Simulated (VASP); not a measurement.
Runs of VASP 6.6.1 on Br. The structure is that of space group Im-3m (No. 229), or close to it. The cells are those of the table. 

```csv
task,level,cell,cutoff (eV),gap on the mesh (eV),pressure (GPa)
relaxation of cell and atoms,PBE,"relaxed from a = 2.436 Å, angles 109.5°, 1 atom",500,none,0.0
single point,PBE,"a = 3.283 Å, angles 109.5°, 1 atom",500,none,-0.5
single point,PBE,"a = 3.240 Å, angles 109.5°, 1 atom",500,none,0.6
single point,PBE,"a = 3.217 Å, angles 109.5°, 1 atom",500,none,1.3
electric field gradients,PBE+D3(BJ),"a = 3.217 Å, angles 109.5°, 1 atom",400,none,-0.5
electric field gradients,PBE,"a = 3.304 Å, angles 109.5°, 1 atom",400,none,(a)
```

Alike in all rows: potentials or basis VASP PAW PBE potentials, release 64 (Br); no spin polarisation; k mesh 20 × 20 × 20; smearing fermi-dirac 0.05 eV.

Q: Fill in the values left out.

A: (a) -1.0.

Caveats: an odd number of electrons without spin polarisation forces a metal; a magnetic or distorted state may lie lower.

A k mesh can miss the band edges, and the runs leave out spin-orbit coupling on Br.

A gap of «none» marks levels without a gap at the run's occupations.

Time and hardware: 6 timed runs behind this took 12 to 70 s of wall time each (median 22 s), on one MPI rank of Intel Xeon (Emerald Rapids) or Intel Xeon 8481C. Of these: PBE single point (3 runs), 12 to 22 s each; PBE cell relaxation, 70 s. Launch command: `mpirun -np 1 vasp_std > vasp.out`. This isn't a like-for-like benchmark. The hosts were shared with other jobs.
